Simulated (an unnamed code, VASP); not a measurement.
# One calculation of BN, two programs

```xyz
4
Lattice="2.4884 0.0000 0.0000 -1.2442 2.1550 0.0000 0.0000 0.0000 7.2098" Properties=species:S:1:pos:R:3 pbc="T T T"
B     0.0000    1.4367    1.8024
B     1.2442    0.7183    5.4073
N     0.0000    1.4367    5.4073
N     1.2442    0.7183    1.8024
```

Change from the starting cell: normal strain along x +0.0000, normal strain along z +0.1100.

Alike in both runs: functional LDA; k mesh 12 × 12 × 4; occupations gaussian, width 0.05 eV; no spin polarisation.

The unnamed code relaxed the structure, and its values are those at the end. VASP's run is a single point on that final structure, the one shown.

|  | VASP | unnamed code |
| --- | --- | --- |
| version | VASP 6.6.1 | unnamed code |
| potentials or method | VASP PAW LDA potentials, release 64 (B, N), cutoff 520 eV | scalar-relativistic, plane waves, PAW |
| valence electrons in the cell | 16 | 16 |

|  | VASP | unnamed code | unnamed code less VASP |
| --- | --- | --- | --- |
| gap on the k mesh at the Fermi level (eV) | 4.23 | 4.25 | +0.012 |
| least direct gap on the mesh (eV) | 4.57 | 4.57 | +0.006 |
| pressure (GPa) | 0.0 | -0.6 | -0.55 |

LDA's correlation is that of Perdew and Zunger in VASP and of Perdew and Wang (1992) in the unnamed code. The unnamed code's warnings: stress scf threshold loose.

Cost of the runs:

|  | unnamed code | VASP |
| --- | --- | --- |
| wall time | 1.6 s | not given |
| run on | 1 thread | 1 core |
| processor | Intel Xeon 6975P-C (Granite Rapids) | AMD EPYC 9R45 (Zen 5) |
| launch command | `dft run input.yaml --threads 1 --pin off --max-ram 2048MiB --backend cpu --events-out ev --progress --plain --runs-dir out` | `mpirun -np 1 vasp_std > vasp.out` |

Each time is that of a single run on a shared host, so it is rough. The unnamed code's time covers its whole relaxation. The unnamed code was a development build.
